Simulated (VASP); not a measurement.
A run of VASP 6.6.1:

The input INCAR:

```
SYSTEM = H
ALGO = Normal ; EDIFF = 1E-6
ENCUT = 400 ; GGA = PE
GGA_COMPAT = .False. ; ISIF = 2
ISMEAR = 0 ; LASPH = .True.
LCHARG = .False. ; LREAL = .False.
LWAVE = .False. ; NBANDS = 8
NELM = 120 ; NELMDL = -8
PREC = Accurate ; SIGMA = 0.01
```

The input KPOINTS:

```
k-points
0
Gamma
  1 1 1
  0 0 0
```

Contents of POSCAR:

```
H
1.0
   10.0000000000      0.0000000000      0.0000000000
    0.0000000000     10.5000000000      0.0000000000
    0.0000000000      0.0000000000     11.0000000000
H
2
Direct
    0.5000000000      0.5000000000      0.4658978476
    0.5000000000      0.5000000000      0.5341021524
```

Potentials or basis: VASP PAW PBE potentials, release 64 (H).

The run is started by

```console
$ cat potpaw_PBE.64/H/POTCAR > POTCAR
$ mpirun -np 1 vasp_gam > vasp.out
```

Hardware: 1 thread of Intel Xeon 8481C (shared host).

Q: How long does it take, and how much memory?

A: Run time: 39 s on 1 thread of Intel Xeon 8481C (shared host), peak memory 0.63 GiB. Counts: scf iterations 22, k points 1.
